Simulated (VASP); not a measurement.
# B16P16H (a cell with a defect) in VASP: single point with PBE

Aim: the single point of B16P16H (a cell with a defect) with PBE.

All numbers are computed with VASP 6.6.1; they aren't measurements. Logs are shortened: lines on timing, memory, paths and dates and some standing lists are left out, and cuts for length are marked.

### Step 1. The cell of the first run

The cell holds a defect, 33 atoms: a = 7.878 Å, b = 7.878 Å, c = 7.878 Å, α = 109.47°, β = 109.47°, γ = 109.47°.

### Step 2. Single point, PBE

File INCAR:

```
  ALGO = Normal
  EDIFF = 1E-6
  ENCUT = 420
  GGA = PE
  GGA_COMPAT = F
  ISIF = 2
  ISMEAR = -1
  LASPH = T
  LCHARG = F
  LREAL = Auto
  LWAVE = F
  NBANDS = 86
  NELECT = 128.0
  NELM = 120
  PREC = Accurate
  SIGMA = 0.01
```

File KPOINTS:

```
Automatic mesh
0
Gamma
  1 1 1
  0.25 0.25 0.25
```

File POSCAR:

```
B16P16H
1.0
   -4.5480984000      4.5480984000     -4.5480984000
    4.5480984000      4.5480984000      4.5480984000
    4.5480984000     -4.5480984000     -4.5480984000
B P H
16 16 1
Direct
    0.0083374104      0.0033932712      0.0051319933
    0.0077316722      0.2533233186      0.7552956074
    0.0031061715      0.4981328198      0.4956134238
    0.0066396216      0.7523271530      0.2554717261
    0.2580425861      0.0075880654      0.7559174520
    0.2580571934      0.2521984652      0.5053192740
    0.2580491941      0.4996612349      0.2591241008
    0.2580681628      0.7529385695      0.0394163780
    0.5095165497      0.0038009600      0.5070142875
    0.5077208155      0.2530695043      0.2548429051
    0.5083325677      0.5035993604      0.0055842461
    0.5129907617      0.7530647320      0.7502844312
    0.7584101640      0.0021906539      0.2544022754
    0.7566617339      0.2513118257      0.0024562580
    0.7576241099      0.5017710845      0.7539891924
    0.7594911436      0.7526997908      0.5037352130
    0.0065380479      0.0025012913      0.7546087467
    0.0090558003      0.2527127556      0.5048412992
    0.0052724665      0.5000057590      0.2488804335
    0.0030136736      0.7524228390      0.0056701287
    0.2580528154      0.0026129670      0.5031389100
    0.2580421860      0.2509745887      0.2563254515
    0.2580228926      0.4959489946      0.0118468863
    0.2580347932      0.7525793922      0.7160586753
    0.5130380351      0.0074590131      0.2608581055
    0.5095294012      0.2539654964      0.0061107307
    0.5070435705      0.5017542140      0.7538132940
    0.5109186431      0.7527881332      0.5015586643
    0.7580298849      0.0033715057      0.0045848717
    0.7580007540      0.2527881072      0.7550107313
    0.7579634835      0.5033717457      0.5045819375
    0.7581074551      0.7528285957      0.2549468543
    0.2606519455      0.6794484284     -0.1309568274
```

Potentials or basis: VASP PAW PBE potentials, release 64 (B, P, H).

The run is started by

```bash
$ cat potpaw_PBE.64/B/POTCAR potpaw_PBE.64/P/POTCAR potpaw_PBE.64/H/POTCAR > POTCAR
$ mpirun -np 1 vasp_std > vasp.out
```

OUTCAR:

```text
EDIFF = 1E-6
   ENCUT = 420
   GGA = PE
   ISIF = 2
   ISMEAR = -1
   LASPH = T
   LREAL = Auto
   NELECT = 128.0
   NELM = 120
   PREC = Accurate

 ion  position               nearest neighbor table
   1  0.008  0.003  0.005-  20 1.96  22 1.97  17 1.97  29 1.97
   2  0.008  0.253  0.755-  30 1.97  23 1.97  17 1.97  18 1.97
   3  0.003  0.498  0.496-  24 1.93  19 1.95  31 1.97  18 1.97
   4  0.007  0.752  0.255-  32 1.96  20 1.96  19 1.97  21 1.97
   5  0.258  0.008  0.756-  24 1.93  26 1.96  17 1.96  21 1.98
   6  0.258  0.252  0.505-  22 1.96  21 1.96  27 1.96  18 1.96
   7  0.258  0.500  0.259-  23 1.94  22 1.95  19 1.97  28 1.97
   8  0.258  0.753  0.039-  33 1.28  25 1.94  20 1.94  23 1.96  24 2.55
   9  0.510  0.004  0.507-  30 1.96  25 1.96  28 1.97  21 1.97
  10  0.508  0.253  0.255-  25 1.97  22 1.97  26 1.97  31 1.97
  11  0.508  0.504  0.006-  32 1.97  23 1.97  26 1.97  27 1.98
  12  0.513  0.753  0.750-  24 1.93  28 1.95  29 1.97  27 1.97
  13  0.758  0.002  0.254-  25 1.96  32 1.97  29 1.97  18 1.97
  14  0.757  0.251  0.002-  19 1.95  30 1.96  29 1.96  26 1.96
  15  0.758  0.502  0.754-  20 1.96  30 1.97  31 1.97  27 1.97
  16  0.759  0.753  0.504-  28 1.95  32 1.96  31 1.96  17 1.96
  17  0.007  0.003  0.755-  16 1.96   5 1.96   1 1.97   2 1.97
  18  0.009  0.253  0.505-   6 1.96  13 1.97   3 1.97   2 1.97
  19  0.005  0.500  0.249-  14 1.95   3 1.95   7 1.97   4 1.97
  20  0.003  0.752  0.006-   8 1.94   4 1.96  15 1.96   1 1.96
  21  0.258  0.003  0.503-   6 1.96   9 1.97   4 1.97   5 1.98
  22  0.258  0.251  0.256-   7 1.95   6 1.96  10 1.97   1 1.97
  23  0.258  0.496  0.012-   7 1.94   8 1.96   2 1.97  11 1.97
  24  0.258  0.753  0.716-  33 1.50   5 1.93   3 1.93  12 1.93   8 2.55
  25  0.513  0.007  0.261-   8 1.94   9 1.96  13 1.96  10 1.97
  26  0.510  0.254  0.006-  14 1.96   5 1.96  10 1.97  11 1.97
  27  0.507  0.502  0.754-   6 1.96  15 1.97  12 1.97  11 1.98
  28  0.511  0.753  0.502-  16 1.95  12 1.95   7 1.97   9 1.97
  29  0.758  0.003  0.005-  14 1.96  12 1.97  13 1.97   1 1.97
  30  0.758  0.253  0.755-  14 1.96   9 1.96  15 1.97   2 1.97
  31  0.758  0.503  0.505-  16 1.96   3 1.97  15 1.97  10 1.97
  32  0.758  0.753  0.255-  16 1.96   4 1.96  13 1.97  11 1.97
  33  0.261  0.679  0.869-   8 1.28  24 1.50

  LATTYP: Found a body centered cubic cell.
 ALAT       =     9.0961968000

  Lattice vectors:

 A1 = (  -4.5480984000,   4.5480984000,  -4.5480984000)
 A2 = (   4.5480984000,   4.5480984000,   4.5480984000)
 A3 = (   4.5480984000,  -4.5480984000,  -4.5480984000)

Analysis of symmetry for initial positions (statically):
=====================================================================
 Subroutine PRICEL returns:
 Original cell was already a primitive cell.

 Routine SETGRP: Setting up the symmetry group for a
 body centered cubic supercell.

 Subroutine GETGRP returns: Found  1 space group operations
 (whereof  1 operations were pure point group operations)
 out of a pool of 48 trial point group operations.

The static configuration has the point symmetry C_1 .

Analysis of symmetry for dynamics (positions and initial velocities):
=====================================================================
 Subroutine PRICEL returns:
 Original cell was already a primitive cell.

 Routine SETGRP: Setting up the symmetry group for a
 body centered cubic supercell.

 Subroutine GETGRP returns: Found  1 space group operations
 (whereof  1 operations were pure point group operations)
 out of a pool of 48 trial point group operations.

The dynamic configuration has the point symmetry C_1 .

 Subroutine INISYM returns: Found  1 space group operations
 (whereof  1 operations are pure point group operations),
 and found     1 'primitive' translations

----------------------------------------------------------------------------------------

                                     Primitive cell

  volume of cell :     376.3133

  direct lattice vectors                    reciprocal lattice vectors
    -4.548098400  4.548098400 -4.548098400     0.000000000  0.109936056 -0.109936056
     4.548098400  4.548098400  4.548098400     0.109936056  0.109936056  0.000000000
     4.548098400 -4.548098400 -4.548098400     0.109936056  0.000000000 -0.109936056

  length of vectors
     7.877537507  7.877537507  7.877537507     0.155473061  0.155473061  0.155473061

  position of ions in fractional coordinates (direct lattice)
     0.008337410  0.003393271  0.005131993
     0.007731672  0.253323319  0.755295607
     0.003106172  0.498132820  0.495613424
     0.006639622  0.752327153  0.255471726
     0.258042586  0.007588065  0.755917452
     0.258057193  0.252198465  0.505319274
[... 25 lines left out ...]
     0.758107455  0.752828596  0.254946854
     0.260651946  0.679448428  0.869043173

  ion indices of the primitive-cell ions
   primitive index   ion index
                 1           1
                 2           2
                 3           3
                 4           4
                 5           5
                 6           6
[... 25 lines left out ...]
                32          32
                33          33

----------------------------------------------------------------------------------------

 KPOINTS: Automatic mesh

Automatic generation of k-mesh.
 Grid dimensions read from file:
 generate k-points for:    1    1    1

 Generating k-lattice:

  Cartesian coordinates                     Fractional coordinates (reciprocal lattice)
     0.000000000  0.109936056 -0.109936056     1.000000000  0.000000000  0.000000000
     0.109936056  0.109936056  0.000000000     0.000000000  1.000000000  0.000000000
     0.109936056  0.000000000 -0.109936056     0.000000000  0.000000000  1.000000000

  Length of vectors
     0.155473061  0.155473061  0.155473061

  Shift w.r.t. Gamma in fractional coordinates (k-lattice)
     0.250000000  0.250000000  0.250000000

 Subroutine IBZKPT returns following result:
 ===========================================

 Found      1 irreducible k-points:

 Following reciprocal coordinates:
            Coordinates               Weight
  0.250000  0.250000  0.250000      2.000000
   k-points           NKPTS =      1   k-points in BZ     NKDIM =      1   number of bands    NBANDS=     86
   number of dos      NEDOS =    301   number of ions     NIONS =     33
   total plane-waves  NPLWV = 157464
   dimension x,y,z NGX =    54 NGY =   54 NGZ =   54
   dimension x,y,z NGXF=   108 NGYF=  108 NGZF=  108
   ions per type =              16  16   1
   NGX,Y,Z   is equivalent  to a cutoff of  11.40, 11.40, 11.40 a.u.
   NGXF,Y,Z  is equivalent  to a cutoff of  22.79, 22.79, 22.79 a.u.
 SYSTEM =  unknown system
   PREC   = accura    normal or accurate (medium, high low for compatibility)
   ISTART =      0    job   : 0-new  1-cont  2-samecut
   ICHARG =      2    charge: 1-file 2-atom 10-const
   ISPIN  =      1    spin polarized calculation?
   LNONCOLLINEAR =      F non collinear calculations
   LSORBIT =      F    spin-orbit coupling
   LASPH  =      T    aspherical Exc in radial PAW
   ENCUT  =  420.0 eV  30.87 Ry    5.56 a.u.  13.16 13.16 13.16*2*pi/ulx,y,z
   NELM   =    120;   NELMIN=  2; NELMDL= -5     # of ELM steps
   EDIFF  = 0.1E-05   stopping-criterion for ELM
   LREAL  =      T    real-space projection
   EDIFFG = 0.1E-04   stopping-criterion for IOM
   NSW    =      0    number of steps for IOM
   IBRION =     -1    ionic relax: 0-MD 1-quasi-New 2-CG
   NFREE  =      0    steps in history (QN), initial steepest desc. (CG)
   ISIF   =      2    stress and relaxation
   ISYM   =      2    0-nonsym 1-usesym 2-fastsym
   POTIM  = 0.5000    time-step for ionic-motion
   TEBEG  =    0.0;   TEEND  =   0.0 temperature during run
   PSTRESS=    0.0 pullay stress
   NELECT =     128.0000    total number of electrons
   NUPDOWN=      -1.0000    fix difference up-down
   EMIN   =  10.00;   EMAX   =-10.00  energy-range for DOS
   EFERMI =   0.00;   METHOD = LEGACY
   ISMEAR =    -1;   SIGMA  =   0.01  broadening in eV -4-tet -1-fermi 0-gaus
   EFERMI_NEDOS =   21; number of points for ismear=-14 and -15
   IALGO  =     38    algorithm
   IMIX   =      4    mixing-type and parameters
     AMIX     =   0.40;   BMIX     =  1.00
     AMIX_MAG =   1.60;   BMIX_MAG =  1.00
  volume/ion in A,a.u.               =      11.40        76.95
  Fermi-wavevector in a.u.,A,eV,Ry     =   1.142777  2.159536 17.768395  1.305940
  Thomas-Fermi vector in A             =   2.279474
   LORBIT       =      0    0 simple, 1 ext, 2 COOP (PROOUT), +10 PAW based schemes
   GGA     = PE    functional components
   LHFCALC =     F    Hartree Fock is set to
   AEXX    =    0.0000 exact exchange contribution
   IVDW    =     0    specifies the selected vdW correction
   LEPSILON=     F    determine dielectric tensor
   LRPA    =     F    only Hartree local field effects (RPA)
 non-spin polarized calculation
  energy-cutoff  :      420.00
  volume of cell :      376.31
 maximum number of plane-waves:      7416
 NGX is ok and might be reduce to    54
   NGX = 27   NGY = 27   NGZ = 27

 number of electron     128.0000004 magnetization

 Free energy of the ion-electron system (eV)
  ---------------------------------------------------
  ext. energy  EPLUGINS =         0.00000000
  ---------------------------------------------------
  free energy    TOTEN  =      -213.83278198 eV

  energy without entropy =     -213.83278198  energy(sigma->0) =     -213.83278198

 E-fermi :   6.6501     XC(G=0): -10.8520

 val. band max:        6.3588470458   @ k =   0.2500   0.2500   0.2500
 cond. band min:       8.4747011712   @ k =   0.2500   0.2500   0.2500
 fundamental gap:      2.1158541253
 Fermi energy:         6.6500855877

 k-point     1 :       0.2500    0.2500    0.2500
  band No.  band energies     occupation
      1      -7.3719      2.00000
      2      -6.9711      2.00000
      3      -6.8628      2.00000
      4      -6.8550      2.00000
      5      -5.0469      2.00000
      6      -4.6056      2.00000
[... 68 lines left out ...]
     75      10.0549      0.00000
     76      10.1666      0.00000
 [bands above 76 left out]

------------------------ aborting loop because EDIFF is reached ----------------------------------------

  FORCE on cell =-STRESS in cart. coord.  units (eV):
  Direction    XX          YY          ZZ          XY          YZ          ZX
  --------------------------------------------------------------------------------------
  -------------------------------------------------------------------------------------
  Total       -5.1398883     -4.8941449     -4.9075853     -2.6905179      2.6503241     -2.6952567
  in kB      -21.8833957    -20.8371279    -20.8943513    -11.4550482     11.2839205    -11.4752240
  external PRESSURE =     -21.2049583 kB  Pullay stress =       0.0000000 kB

 VOLUME and BASIS-vectors are now :
 -----------------------------------------------------------------------------
  energy-cutoff  :      420.00
  volume of cell :      376.31
      direct lattice vectors                 reciprocal lattice vectors
    -4.548098400  4.548098400 -4.548098400     0.000000000  0.109936056 -0.109936056
     4.548098400  4.548098400  4.548098400     0.109936056  0.109936056  0.000000000
     4.548098400 -4.548098400 -4.548098400     0.109936056  0.000000000 -0.109936056

 POSITION                                       TOTAL-FORCE (eV/Angst)
 -----------------------------------------------------------------------------------
      0.00085      0.03001     -0.04583         0.000968      0.000444     -0.001312
      4.55213     -2.24785     -2.31818        -0.000168     -0.002027      0.000577
      4.50553      0.02559     -0.00267        -0.004049     -0.000651      0.006018
      4.55337      2.28995      2.22955         0.000410      0.000542      0.000535
      2.29890     -2.22987     -4.57708         0.003406      0.003601      0.002487
      2.27160      0.02245     -2.32489        -0.001034     -0.000150      0.001554
[... 25 lines left out ...]
      1.13551      5.71236     -1.18353         0.002346     -0.002945     -0.004680
      5.85722      0.32318     -2.04777        -0.023378      0.031413      0.033114
 -----------------------------------------------------------------------------------
    total drift:                               -0.001236     -0.003783      0.000970

  FREE ENERGIE OF THE ION-ELECTRON SYSTEM (eV)
  ---------------------------------------------------
  free  energy   TOTEN  =      -213.8327819776 eV

  energy  without entropy=     -213.8327819776  energy(sigma->0) =     -213.83278198
```

Run time: 2.2 min. Hardware: 1 thread of Intel Xeon 8481C, shared host; peak memory 0.39 GiB.

Results:

- Free energy: -213.8328 eV
- Largest force: 0.051 eV/Å

Forces in eV/Å, atoms in the order of the input:
```
B    0.001  0.000 -0.001
B    0.000 -0.002  0.001
B   -0.004 -0.001  0.006
B    0.000  0.001  0.001
B    0.003  0.004  0.002
B   -0.001  0.000  0.002
B    0.001 -0.001  0.000
B    0.022 -0.005 -0.005
B    0.001  0.000 -0.001
B    0.002 -0.001  0.001
B    0.001  0.002 -0.001
B   -0.004  0.007 -0.004
B   -0.002  0.000 -0.001
B   -0.002  0.001  0.000
B    0.001  0.000  0.001
B    0.001 -0.001  0.000
P   -0.003  0.002  0.000
P    0.001  0.002  0.001
P   -0.002 -0.004  0.001
P   -0.006  0.001 -0.006
P    0.004 -0.003 -0.001
P    0.002 -0.001  0.001
P    0.003  0.000  0.004
P    0.007 -0.032 -0.026
P    0.001 -0.003  0.000
P   -0.002  0.003  0.000
P   -0.004 -0.002  0.002
P   -0.002  0.000 -0.002
P    0.002  0.002  0.002
P    0.001 -0.001 -0.001
P   -0.003  0.002 -0.002
P    0.002 -0.003 -0.005
H   -0.023  0.031  0.033
```

Levels at points of the mesh, in eV from the Fermi level:
```csv
k point,band 60,band 61,band 62,band 63,band 64,band 65,band 66,band 67,band 68,band 69
"(0.25, 0.25, 0.25)",-0.37,-0.35,-0.31,-0.31,-0.29,1.82,3.01,3.17,3.22,3.23
```

Caveat: the k points lie up to 0.98 Å⁻¹ apart, too coarse for converged energies, forces and pressures; the cell carries a net charge on a neutralising background, which shifts energy and pressure; the cell is charged against a uniform background, so pressure and absolute levels hang on convention.
